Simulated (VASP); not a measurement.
# Sr (P6_3/mmc) in VASP: a series of runs

Runs on Sr. Level: PBE. Tasks: relaxation of cell and atoms, single point.

All numbers are computed with VASP 6.6.1; they aren't measurements. Logs are shortened: lines on timing, memory, paths and dates and some standing lists are left out, and cuts for length are marked.

### 1 The cell of the first run

Symmetry: P6_3/mmc, No. 194, hexagonal system. The conventional cell has a = 4.303 Å, b = 4.303 Å, c = 7.026 Å, α = 90.00°, β = 90.00°, γ = 120.00°. Sr (site symmetry -6m2) has 12 Sr at 4.30 Å within 5.6 Å.

This isn't the form of Sr at room conditions, which is fcc.

### 2 Relaxation of cell and atoms, PBE

The input, INCAR:

```
SYSTEM = Sr
  ALGO = Normal
  EDIFF = 1E-6
  EDIFFG = -0.01
  ENCUT = 600
  GGA = PE
  IBRION = 2
  ISIF = 3
  ISMEAR = -1
  LASPH = .True.
  LCHARG = .False.
  LREAL = .False.
  LWAVE = .False.
  NELM = 60
  NSW = 80
  PREC = Accurate
  SIGMA = 0.1
```

The input, KPOINTS:

```
k-points
0
Gamma
  9 9 5
  0 0 0
```

The input, POSCAR:

```
Sr
1.0
    4.3025266259      0.0000000000      0.0000000000
   -2.1512633129      3.7260973585      0.0000000000
    0.0000000000      0.0000000000      7.0260259801
Sr
2
Direct
    0.3333333333      0.6666666667      0.2500000000
    0.6666666667      0.3333333333      0.7500000000
```

Potentials or basis: VASP PAW PBE potentials, release 64 (Sr_sv).

Command:

```
> cat potpaw_PBE.64/Sr_sv/POTCAR > POTCAR
> mpirun -np 1 vasp_std > vasp.out
```

OUTCAR:

```text
SYSTEM = Sr
   EDIFF = 1E-6
   EDIFFG = -0.01
   ENCUT = 600
   GGA = PE
   IBRION = 2
   ISIF = 3
   ISMEAR = -1
   LASPH = .True.
   LREAL = .False.
   NELM = 60
   NSW = 80
   PREC = Accurate

 ion  position               nearest neighbor table
   1  0.333  0.667  0.250-   2 4.30   2 4.30   2 4.30   2 4.30   2 4.30   2 4.30
   2  0.667  0.333  0.750-   1 4.30   1 4.30   1 4.30   1 4.30   1 4.30   1 4.30

  LATTYP: Found a hexagonal cell.
 ALAT       =     4.3025266259
 C/A-ratio  =     1.6330000000

  Lattice vectors:

 A1 = (   4.3025266259,   0.0000000000,   0.0000000000)
 A2 = (  -2.1512633129,   3.7260973585,   0.0000000000)
 A3 = (   0.0000000000,   0.0000000000,   7.0260259801)

Analysis of symmetry for initial positions (statically):
=====================================================================
 Subroutine PRICEL returns:
 Original cell was already a primitive cell.

 Routine SETGRP: Setting up the symmetry group for a
 hexagonal supercell.

 Subroutine GETGRP returns: Found 24 space group operations
 (whereof 12 operations were pure point group operations)
 out of a pool of 24 trial point group operations.

The static configuration has the point symmetry D_3d.
 The point group associated with its full space group is D_6h.

Analysis of symmetry for dynamics (positions and initial velocities):
=====================================================================
 Subroutine PRICEL returns:
 Original cell was already a primitive cell.

 Routine SETGRP: Setting up the symmetry group for a
 hexagonal supercell.

 Subroutine GETGRP returns: Found 24 space group operations
 (whereof 12 operations were pure point group operations)
 out of a pool of 24 trial point group operations.

The dynamic configuration has the point symmetry D_3d.
 The point group associated with its full space group is D_6h.

 Subroutine INISYM returns: Found 24 space group operations
 (whereof 12 operations are pure point group operations),
 and found     1 'primitive' translations

----------------------------------------------------------------------------------------

                                     Primitive cell

  volume of cell :     112.6387

  direct lattice vectors                    reciprocal lattice vectors
     4.302526626  0.000000000  0.000000000     0.232421572  0.134188657  0.000000000
    -2.151263313  3.726097359  0.000000000     0.000000000  0.268377314  0.000000000
     0.000000000  0.000000000  7.026025980     0.000000000  0.000000000  0.142327968

  length of vectors
     4.302526626  4.302526626  7.026025980     0.268377314  0.268377314  0.142327968

  position of ions in fractional coordinates (direct lattice)
     0.333333333  0.666666667  0.250000000
     0.666666667  0.333333333  0.750000000

  ion indices of the primitive-cell ions
   primitive index   ion index
                 1           1
                 2           2

----------------------------------------------------------------------------------------

 KPOINTS: k-points

Automatic generation of k-mesh.
 Grid dimensions read from file:
 generate k-points for:    9    9    5

 Generating k-lattice:

  Cartesian coordinates                     Fractional coordinates (reciprocal lattice)
     0.025824619  0.014909851  0.000000000     0.111111111 -0.000000000  0.000000000
     0.000000000  0.029819702  0.000000000     0.000000000  0.111111111  0.000000000
     0.000000000  0.000000000  0.028465594     0.000000000  0.000000000  0.200000000

  Length of vectors
     0.029819702  0.029819702  0.028465594

  Shift w.r.t. Gamma in fractional coordinates (k-lattice)
     0.000000000  0.000000000  0.000000000

 Subroutine IBZKPT returns following result:
 ===========================================

 Found     36 irreducible k-points:

 Following reciprocal coordinates:
            Coordinates               Weight
  0.000000  0.000000  0.000000      1.000000
  0.111111  0.000000  0.000000      6.000000
  0.222222 -0.000000  0.000000      6.000000
  0.333333  0.000000  0.000000      6.000000
  0.444444 -0.000000  0.000000      6.000000
  0.111111  0.111111  0.000000      6.000000
[... 16 lines left out ...]
  0.333333  0.222222  0.200000     24.000000
  0.333333  0.333333  0.200000      4.000000
 [... further k-points ...]
   k-points           NKPTS =     36   k-points in BZ     NKDIM =     36   number of bands    NBANDS=     14
   number of dos      NEDOS =    301   number of ions     NIONS =      2
   total plane-waves  NPLWV =  72576
   dimension x,y,z NGX =    36 NGY =   36 NGZ =   56
   dimension x,y,z NGXF=    72 NGYF=   72 NGZF=  112
   ions per type =               2
   NGX,Y,Z   is equivalent  to a cutoff of  13.91, 13.91, 13.25 a.u.
   NGXF,Y,Z  is equivalent  to a cutoff of  27.82, 27.82, 26.50 a.u.
 SYSTEM =  Sr
   PREC   = accura    normal or accurate (medium, high low for compatibility)
   ISTART =      0    job   : 0-new  1-cont  2-samecut
   ICHARG =      2    charge: 1-file 2-atom 10-const
   ISPIN  =      1    spin polarized calculation?
   LNONCOLLINEAR =      F non collinear calculations
   LSORBIT =      F    spin-orbit coupling
   LASPH  =      T    aspherical Exc in radial PAW
   ENCUT  =  600.0 eV  44.10 Ry    6.64 a.u.   8.59  8.59 14.03*2*pi/ulx,y,z
   NELM   =     60;   NELMIN=  2; NELMDL= -5     # of ELM steps
   EDIFF  = 0.1E-05   stopping-criterion for ELM
   LREAL  =      F    real-space projection
   EDIFFG = -.1E-01   stopping-criterion for IOM
   NSW    =     80    number of steps for IOM
   IBRION =      2    ionic relax: 0-MD 1-quasi-New 2-CG
   NFREE  =      1    steps in history (QN), initial steepest desc. (CG)
   ISIF   =      3    stress and relaxation
   ISYM   =      2    0-nonsym 1-usesym 2-fastsym
   POTIM  = 0.5000    time-step for ionic-motion
   TEBEG  =    0.0;   TEEND  =   0.0 temperature during run
   PSTRESS=    0.0 pullay stress
   NELECT =      20.0000    total number of electrons
   NUPDOWN=      -1.0000    fix difference up-down
   EMIN   =  10.00;   EMAX   =-10.00  energy-range for DOS
   EFERMI =   0.00;   METHOD = LEGACY
   ISMEAR =    -1;   SIGMA  =   0.10  broadening in eV -4-tet -1-fermi 0-gaus
   EFERMI_NEDOS =   21; number of points for ismear=-14 and -15
   IALGO  =     38    algorithm
   IMIX   =      4    mixing-type and parameters
     AMIX     =   0.40;   BMIX     =  1.00
     AMIX_MAG =   1.60;   BMIX_MAG =  1.00
  volume/ion in A,a.u.               =      56.32       380.06
  Fermi-wavevector in a.u.,A,eV,Ry     =   0.920144  1.738819 11.519569  0.846664
  Thomas-Fermi vector in A             =   2.045416
   LORBIT       =      0    0 simple, 1 ext, 2 COOP (PROOUT), +10 PAW based schemes
   GGA     = PE    functional components
   LHFCALC =     F    Hartree Fock is set to
   AEXX    =    0.0000 exact exchange contribution
   IVDW    =     0    specifies the selected vdW correction
   LEPSILON=     F    determine dielectric tensor
   LRPA    =     F    only Hartree local field effects (RPA)
 conjugate gradient relaxation of ions
 non-spin polarized calculation
  energy-cutoff  :      600.00
  volume of cell :      112.64
 maximum number of plane-waves:      3791
 NGX is ok and might be reduce to    36

--------------------------------------- Ionic step        1  -------------------------------------------

 number of electron      20.0000000 magnetization

 Free energy of the ion-electron system (eV)
  ---------------------------------------------------
  ext. energy  EPLUGINS =         0.00000000
  ---------------------------------------------------
  free energy    TOTEN  =        -3.31020817 eV

  energy without entropy =       -3.21493959  energy(sigma->0) =       -3.26257388

------------------------ aborting loop because EDIFF is reached ----------------------------------------

  FORCE on cell =-STRESS in cart. coord.  units (eV):
  Direction    XX          YY          ZZ          XY          YZ          ZX
  --------------------------------------------------------------------------------------
  -------------------------------------------------------------------------------------
  Total       -0.1527413     -0.1527413     -0.1044420     -0.0000000     -0.0000000      0.0000000
  in kB       -2.1725983     -2.1725983     -1.4855875     -0.0000000     -0.0000000      0.0000000
  external PRESSURE =      -1.9435947 kB  Pullay stress =       0.0000000 kB
[... 129 lines left out ...]
  energy  without entropy=       -3.2163431394  energy(sigma->0) =       -3.26387632

--------------------------------------- Ionic step        5  -------------------------------------------

 number of electron      20.0000001 magnetization

 Free energy of the ion-electron system (eV)
  ---------------------------------------------------
  ext. energy  EPLUGINS =         0.00000000
  ---------------------------------------------------
  free energy    TOTEN  =        -3.31139212 eV

  energy without entropy =       -3.21630004  energy(sigma->0) =       -3.26384608

 E-fermi :   1.5395     XC(G=0):  -7.3235

 val. band max:        1.4939021670   @ k =   0.3333   0.3333   0.2000
 cond. band min:       1.5648898013   @ k =   0.2222  -0.0000   0.0000
 fundamental gap:      0.0709876343
 Fermi energy:         1.5394533502

 k-point     1 :       0.0000    0.0000    0.0000
  band No.  band energies     occupation
      1     -35.0708      2.00000
      2     -35.0576      2.00000
      3     -17.1468      2.00000
      4     -16.9876      2.00000
      5     -16.9876      2.00000
      6     -16.9617      2.00000
      7     -16.9617      2.00000
      8     -16.9581      2.00000
      9      -2.0794      2.00000
     10       0.4275      1.99997
     11       1.6017      0.69856
     12       3.8509      0.00000
     13       3.8527      0.00000
     14       3.8527      0.00000
[... 375 lines left out ...]
 k-point    24 :       0.3333    0.3333    0.2000
  band No.  band energies     occupation
      1     -35.0542      2.00000
      2     -35.0542      2.00000
      3     -17.0977      2.00000
      4     -17.0927      2.00000
      5     -17.0927      2.00000
      6     -17.0529      2.00000
      7     -17.0143      2.00000
      8     -17.0143      2.00000
      9       1.4106      1.56789
     10       1.4106      1.56789
     11       1.4939      1.22390
     12       1.8805      0.06392
     13       2.6320      0.00004
     14       2.6320      0.00004

 [... further k-points ...]

------------------------ aborting loop because EDIFF is reached ----------------------------------------

  FORCE on cell =-STRESS in cart. coord.  units (eV):
  Direction    XX          YY          ZZ          XY          YZ          ZX
  --------------------------------------------------------------------------------------
  -------------------------------------------------------------------------------------
  Total       -0.0142572     -0.0142572      0.0116525     -0.0000000     -0.0000000      0.0000000
  in kB       -0.2059025     -0.2059025      0.1682858     -0.0000000     -0.0000000      0.0000000
  external PRESSURE =      -0.0811731 kB  Pullay stress =       0.0000000 kB
[... 17 lines left out ...]
  FREE ENERGIE OF THE ION-ELECTRON SYSTEM (eV)
  ---------------------------------------------------
  free  energy   TOTEN  =        -3.3113921164 eV

  energy  without entropy=       -3.2163000416  energy(sigma->0) =       -3.26384608

 reached required accuracy - stopping structural energy minimisation
```

It took 94 s on 1 thread of AMD EPYC 9R45 (Zen 5), shared host; peak memory 0.26 GiB.

Results:

* Free energy: -3.3114 eV
* Relaxed volume: 55.47 Å³/atom
* Relaxed cell: a = 4.278 Å, b = 4.278 Å, c = 6.999 Å, α = 90.00°, β = 90.00°, γ = 120.00°
* Space group after relaxing (to 0.1 Å): P6_3/mmc (No. 194)
* Energy gained by relaxing: 0.6 meV/atom
* Ionic steps: 5
* Pressure after relaxing: 0.0 GPa
* Band gap on the k mesh: zero (bands 10 and 11 overlap by 0.23 eV)

The path:
| step | energy change (eV) | largest force (eV/Å) | pressure (GPa) | volume (Å³) |
| --- | --- | --- | --- | --- |
| 1 | 0.0000 | 0.0000 | -0.19 | 112.64 |
| 2 | -0.0010 | 0.0000 | -0.08 | 111.53 |
| 3 | -0.0012 | 0.0000 | 0.02 | 110.49 |
| 4 | -0.0012 | 0.0000 | 0.02 | 110.69 |
| 5 | -0.0012 | 0.0000 | -0.01 | 110.94 |

Final structure:
```cif
data_structure
_symmetry_space_group_name_H-M 'P 1'
_symmetry_Int_Tables_number 1
_cell_length_a 4.2782
_cell_length_b 4.2782
_cell_length_c 6.9989
_cell_angle_alpha 90.000
_cell_angle_beta 90.000
_cell_angle_gamma 120.000
_cell_volume 110.94
loop_
_atom_site_label
_atom_site_type_symbol
_atom_site_fract_x
_atom_site_fract_y
_atom_site_fract_z
_atom_site_occupancy
Sr1 Sr 0.33333 0.66667 0.25000 1
Sr2 Sr 0.66667 0.33333 0.75000 1
```

### 3 Single point, PBE

This run uses another cell than the first one, of 55.30 Å³/atom.

The input, INCAR:

```
SYSTEM = Sr
PREC = Accurate ; ENCUT = 520
EDIFF = 1E-6 ; ISMEAR = -1
SIGMA = 0.1 ; LREAL = .FALSE.
LASPH = .TRUE. ; NELM = 100
ALGO = Normal ; ISIF = 2
LWAVE = .FALSE. ; LCHARG = .FALSE.
GGA = PE ; NBANDS = 17
```

The input, KPOINTS:

```
regular mesh
0
G
  14 14 8
  0 0 0
```

The input, POSCAR:

```
Sr
1.0
    4.2715452147      0.0000000000      0.0000000000
   -2.1357726073      3.6992666694      0.0000000000
    0.0000000000      0.0000000000      6.9994882487
Sr
2
Direct
    0.3333333333      0.6666666667      0.2500000000
    0.6666666667      0.3333333333      0.7500000000
```

Potentials or basis: VASP PAW PBE potentials, release 64 (Sr_sv).

Command:

```
> cat potpaw_PBE.64/Sr_sv/POTCAR > POTCAR
> mpirun -np 1 vasp_std > vasp.out
```

OUTCAR:

```text
SYSTEM = Sr
   PREC = Accurate
   ENCUT = 520
   EDIFF = 1E-6
   ISMEAR = -1
   LREAL = .FALSE.
   LASPH = .TRUE.
   NELM = 100
   ISIF = 2
   GGA = PE

 ion  position               nearest neighbor table
   1  0.333  0.667  0.250-   2 4.28   2 4.28   2 4.28   2 4.28   2 4.28   2 4.28
   2  0.667  0.333  0.750-   1 4.28   1 4.28   1 4.28   1 4.28   1 4.28   1 4.28

  LATTYP: Found a hexagonal cell.
 ALAT       =     4.2715452147
 C/A-ratio  =     1.6386314312

  Lattice vectors:

 A1 = (   4.2715452147,   0.0000000000,   0.0000000000)
 A2 = (  -2.1357726073,   3.6992666694,   0.0000000000)
 A3 = (   0.0000000000,   0.0000000000,   6.9994882487)

Analysis of symmetry for initial positions (statically):
=====================================================================
 Subroutine PRICEL returns:
 Original cell was already a primitive cell.

 Routine SETGRP: Setting up the symmetry group for a
 hexagonal supercell.

 Subroutine GETGRP returns: Found 24 space group operations
 (whereof 12 operations were pure point group operations)
 out of a pool of 24 trial point group operations.

The static configuration has the point symmetry D_3d.
 The point group associated with its full space group is D_6h.

Analysis of symmetry for dynamics (positions and initial velocities):
=====================================================================
 Subroutine PRICEL returns:
 Original cell was already a primitive cell.

 Routine SETGRP: Setting up the symmetry group for a
 hexagonal supercell.

 Subroutine GETGRP returns: Found 24 space group operations
 (whereof 12 operations were pure point group operations)
 out of a pool of 24 trial point group operations.

The dynamic configuration has the point symmetry D_3d.
 The point group associated with its full space group is D_6h.

 Subroutine INISYM returns: Found 24 space group operations
 (whereof 12 operations are pure point group operations),
 and found     1 'primitive' translations

[... 110 lines left out ...]
   EFERMI_NEDOS =   21; number of points for ismear=-14 and -15
   IALGO  =     38    algorithm
   IMIX   =      4    mixing-type and parameters
     AMIX     =   0.40;   BMIX     =  1.00
     AMIX_MAG =   1.60;   BMIX_MAG =  1.00
  volume/ion in A,a.u.               =      55.30       373.19
  Fermi-wavevector in a.u.,A,eV,Ry     =   0.925755  1.749422 11.660485  0.857021
  Thomas-Fermi vector in A             =   2.051643
   LORBIT       =      0    0 simple, 1 ext, 2 COOP (PROOUT), +10 PAW based schemes
   GGA     = PE    functional components
   LHFCALC =     F    Hartree Fock is set to
   AEXX    =    0.0000 exact exchange contribution
   IVDW    =     0    specifies the selected vdW correction
   LEPSILON=     F    determine dielectric tensor
   LRPA    =     F    only Hartree local field effects (RPA)
 non-spin polarized calculation
  energy-cutoff  :      520.00
  volume of cell :      110.60
 maximum number of plane-waves:      3007
 NGX is ok and might be reduce to    32

 number of electron      20.0000000 magnetization

 Free energy of the ion-electron system (eV)
  ---------------------------------------------------
  ext. energy  EPLUGINS =         0.00000000
  ---------------------------------------------------
  free energy    TOTEN  =        -3.31302601 eV

  energy without entropy =       -3.22114132  energy(sigma->0) =       -3.26708366

 E-fermi :   1.5500     XC(G=0):  -7.3328

 val. band max:        1.5335059093   @ k =   0.3571   0.2857   0.5000
 cond. band min:       1.5725377842   @ k =   0.2143  -0.0000   0.0000
 fundamental gap:      0.0390318748
 Fermi energy:         1.5499843670

 k-point     1 :       0.0000    0.0000    0.0000
  band No.  band energies     occupation
      1     -35.0546      2.00000
      2     -35.0413      2.00000
      3     -17.1317      2.00000
      4     -16.9710      2.00000
      5     -16.9710      2.00000
      6     -16.9451      2.00000
[... 457 lines left out ...]
      4     -17.0637      2.00000
      5     -17.0597      2.00000
      6     -17.0275      2.00000
[... 9 lines left out ...]
     16       5.0798      0.00000
     17       5.3787      0.00000

 [... further k-points ...]

------------------------ aborting loop because EDIFF is reached ----------------------------------------

  FORCE on cell =-STRESS in cart. coord.  units (eV):
  Direction    XX          YY          ZZ          XY          YZ          ZX
  --------------------------------------------------------------------------------------
  -------------------------------------------------------------------------------------
  Total        0.0074513      0.0074513      0.0023013      0.0000000     -0.0000000      0.0000000
  in kB        0.1079376      0.1079376      0.0333364      0.0000000     -0.0000000      0.0000000
  external PRESSURE =       0.0830706 kB  Pullay stress =       0.0000000 kB

 VOLUME and BASIS-vectors are now :
 -----------------------------------------------------------------------------
  energy-cutoff  :      520.00
  volume of cell :      110.60
      direct lattice vectors                 reciprocal lattice vectors
     4.271545215  0.000000000  0.000000000     0.234107319  0.135161924  0.000000000
    -2.135772607  3.699266669  0.000000000     0.000000000  0.270323848  0.000000000
     0.000000000  0.000000000  6.999488249     0.000000000  0.000000000  0.142867588

 POSITION                                       TOTAL-FORCE (eV/Angst)
 -----------------------------------------------------------------------------------
     -0.00000      2.46618      1.74987        -0.000000      0.000000     -0.000000
      2.13577      1.23309      5.24962         0.000000     -0.000000      0.000000
 -----------------------------------------------------------------------------------
    total drift:                               -0.000000      0.000000     -0.000000

  FREE ENERGIE OF THE ION-ELECTRON SYSTEM (eV)
  ---------------------------------------------------
  free  energy   TOTEN  =        -3.3130260091 eV

  energy  without entropy=       -3.2211413207  energy(sigma->0) =       -3.26708366
```

stdout:

```text
POSCAR found type information on POSCAR Sr
 POSCAR found :  1 types and       2 ions
 scaLAPACK will be used
 LDA part: xc-table for (Slater+PW92), standard interpolation
 POSCAR, INCAR and KPOINTS ok, starting setup
 FFT: planning ... GRIDC
 FFT: planning ... GRID_SOFT
 FFT: planning ... GRID
 WAVECAR not read
 entering main loop
```

It took 77 s on 1 thread of AMD EPYC 9R45 (Zen 5), shared host; peak memory 0.32 GiB.

What came out:

```
Free energy            : -3.3130 eV
Pressure               : 0.0 GPa
Band gap on the k mesh : zero (bands 10 and 11 overlap by 0.16 eV)
```

The gap in the log of VASP goes by the Fermi energy; the results here count the filled bands.